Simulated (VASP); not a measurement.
Crystal: As3Au.

```
As Au
1.0
     0.00000    3.58726    3.58726
     3.58726    0.00000    3.58726
     3.58726    3.58726    0.00000
As Au
3 1
Direct
  0.50000 0.50000 0.50000
  0.25000 0.25000 0.25000
  0.75000 0.75000 0.75000
  0.00000 0.00000 0.00000
```

| Quantity | Value |
| --- | --- |
| Program | VASP 6.6.1 |
| Task | relaxation of cell and atoms |
| Functional | PBE |
| Potentials or basis | VASP PAW PBE potentials, release 64 (As, Au) |
| Cutoff | 500 eV |
| k mesh | 4 × 4 × 4 |
| Occupations | gaussian, width 0.1 eV |
| Spin | no spin polarisation |

At the start: pressure -10.8 GPa; volume 23.08 Å³/atom.

Q: How do energy, volume and symmetry change on relaxing?

A: Over 3 steps the energy falls by 164.5 meV/atom and the volume is 19.04 Å³/atom (-17.5 %); space group Fm-3m (No. 225, to 0.1 Å) before and after.

The path:
```tsv
step	energy change (eV)	largest force (eV/Å)	pressure (GPa)	volume (Å³)
1	0.0000	0.0000	-10.85	92.32
2	-0.6179	0.0000	4.30	72.98
3	-0.6581	0.0000	-0.05	76.17
```

Final structure:
```
As Au
1.0
     0.00000    3.36452    3.36452
     3.36452    0.00000    3.36452
     3.36452    3.36452    0.00000
As Au
3 1
Direct
  0.50000 0.50000 0.50000
  0.25000 0.25000 0.25000
  0.75000 0.75000 0.75000
  0.00000 0.00000 0.00000
```

Caveat: the k points lie up to 0.40 Å⁻¹ apart in the final cell, too coarse for converged energies and pressures of a metal; the volume moved by over 15 % at a fixed basis, so the end points are rough.

Timing: the PBE cell relaxation behind this (4 atoms in its input) took 61 s on one MPI rank of Intel Xeon (Emerald Rapids). Launch command: `mpirun -np 1 vasp_std > vasp.out`. The host was shared, so the time is rough.
